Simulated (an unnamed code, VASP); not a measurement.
Ga3As2N in VASP and in the unnamed code

```
Ga As N
1.0
     3.40164    0.00000    0.00000
    -1.70082    2.94591    0.00000
     0.00000    0.00000    9.69324
Ga As N
3 2 1
Direct
  0.33333 0.66667 0.62114
  0.66667 0.33333 0.37886
  0.00000 0.00000 0.00000
  0.66667 0.33333 0.82147
  0.33333 0.66667 0.17853
  0.00000 0.00000 0.50000
```

Alike in both runs: task relaxation of cell and atoms; functional PBE; k mesh 12 × 12 × 4; occupations gaussian, width 0.1 eV; no spin polarisation.

|  | VASP | unnamed code |
| --- | --- | --- |
| version | VASP 6.6.1 | unnamed code |
| potentials or method | VASP PAW PBE potentials, release 64 (Ga_d, As, N) | scalar-relativistic, plane waves, PAW |
| plane-wave cutoff (eV) | 600 | 420 |
| valence electrons in the cell | 54 | 74 |

|  | VASP | unnamed code | unnamed code less VASP |
| --- | --- | --- | --- |
| gap on the k mesh at the Fermi level, each at its own relaxed structure (eV) | none | none | - |
| relaxed volume (Å³/atom) | 16.23 | 16.18 | -0.046 |
| relaxed length of the cell vector where the two differ most in proportion (Å) | 3.441 | 3.437 | -0.0036 |

A gap of «none» marks a metal or a gap that the smearing closes. VASP's potentials hold 54 valence electrons a cell and the unnamed code's 74, so a difference there can come from the potentials and not from the codes.

Run times:

|  | VASP | unnamed code |
| --- | --- | --- |
| wall time | not given | 99 s |
| run on | 1 core | 1 thread |
| processor | Intel Xeon 8259CL | Arm Neoverse V2 |
| launch command | `mpirun -np 1 vasp_std > vasp.out` | `dft run input.yaml --threads 1 --pin off --max-ram 2560MiB --backend cpu --events-out ev --progress --plain --runs-dir out` |

Each time is that of a single run on a host shared with other jobs, which can slow it. The unnamed code's time covers its whole relaxation, of 5 steps. The unnamed code was a development build. These times show the scale of the cost.
